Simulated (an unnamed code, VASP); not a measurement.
## Two plane-wave programs on GaN

POSCAR

```
GaN
1.0
    3.1799996605      0.0000000000      0.0000000000
   -1.5899998303      2.7539604900      0.0000000000
    0.0000000000      0.0000000000      5.1660000000
Ga N
2 2
Direct
    0.3214881098      0.6666666667      0.0000000000
    0.6548214431      0.3333333333      0.5000000000
    0.3922956038      0.6666666667      0.3750000000
    0.7256289371      0.3333333333      0.8750000000
```

INCAR.step1

```
SYSTEM = GaN
PREC = Accurate
ENCUT = 520
ISMEAR = 0
SIGMA = 0.05
LREAL = .False.
LASPH = .True.
NELM = 60
NBANDS = 26
GGA = PE
ALGO = Normal
EDIFF = 1E-4
LWAVE = .True.
LCHARG = .False.
```

File INCAR.step2:

```
SYSTEM = GaN
PREC = Accurate
ENCUT = 520
EDIFF = 1E-6
ISMEAR = 0
SIGMA = 0.05
LREAL = .False.
LASPH = .True.
NELM = 60
ALGO = Normal
ISIF = 2
LWAVE = .False.
LCHARG = .False.
METAGGA = R2SCAN
LMIXTAU = .True.
NBANDS = 26
ISTART = 1
```

File KPOINTS:

```
Automatic mesh
0
Gamma
  12 12 6
  0 0 0
```

Input for the unnamed code:

```yaml
crystal:
  lattice:
    - [3.1799996605, 0.0, 0.0]
    - [-1.5899998303, 2.75396049, 0.0]
    - [0.0, 0.0, 5.166]
  atoms:
    - { symbol: Ga, position: [0.3214881098, 0.6666666667, 0.0] }
    - { symbol: Ga, position: [0.6548214431, 0.3333333333, 0.5] }
    - { symbol: "N", position: [0.3922956038, 0.6666666667, 0.375] }
    - { symbol: "N", position: [0.7256289371, 0.3333333333, 0.875] }
basis:
  ecutwfc: 500
kpoints:
  mp_grid: { grid: [12, 12, 6] }
hamiltonian:
  xc: r2scan
scf:
  occupations: { method: gaussian, width: 0.05 }
output:
  forces: true
  stress: true
  eigenvalues: true
```

Change from the starting cell: mode 7 (550.3 1/cm) frozen in, largest displacement +0.188 Å.

Alike in both runs: task single point; functional r2SCAN; k mesh 12 × 12 × 6; occupations gaussian, width 0.05 eV; no spin polarisation.

|  | VASP | unnamed code |
| --- | --- | --- |
| version | VASP 6.6.1 | unnamed code |
| potentials or method | VASP PAW PBE potentials, release 64 (Ga_d, N), cutoff 520 eV | scalar-relativistic, plane waves, PAW |
| valence electrons in the cell | 36 | 36 |

The unnamed code gave:

```
gap on the k mesh at the Fermi level (eV)                     : 2.15
least direct gap on the mesh (eV)                             : 2.15
pressure (GPa)                                                : 6.6
traceless stress, the component that is largest in VASP (GPa) : 9.94
rms of the force components (eV/Å)                            : 1.994
```

Q: Estimate VASP's values.

A: gap on the k mesh at the Fermi level (eV): 2.15; least direct gap on the mesh (eV): 2.15; pressure (GPa): 7.7; traceless stress, the component that is largest in VASP (GPa): 10.28; rms of the force components (eV/Å): 2.022.

VASP's potentials were made for PBE, not for r2SCAN. Atom by atom the forces differ by 0.029 eV/Å (rms over components).

Run times:

|  | unnamed code | VASP |
| --- | --- | --- |
| wall time | 6.7 s | not given |
| run on | 2 threads | 1 core |
| processor | AMD EPYC 9R45 (Zen 5) | Intel Xeon 6975P-C (Granite Rapids) |
| launch command | `dft run input.yaml --threads 2 --pin off --max-ram 5120MiB --backend cpu --events-out ev --progress --plain --runs-dir out` | `mpirun -np 1 vasp_std > vasp.out` |

Each run was timed once on a host shared with other jobs, which can slow it. A time includes anything else that the run computed. The unnamed code was a development build. These times show the scale of the cost.
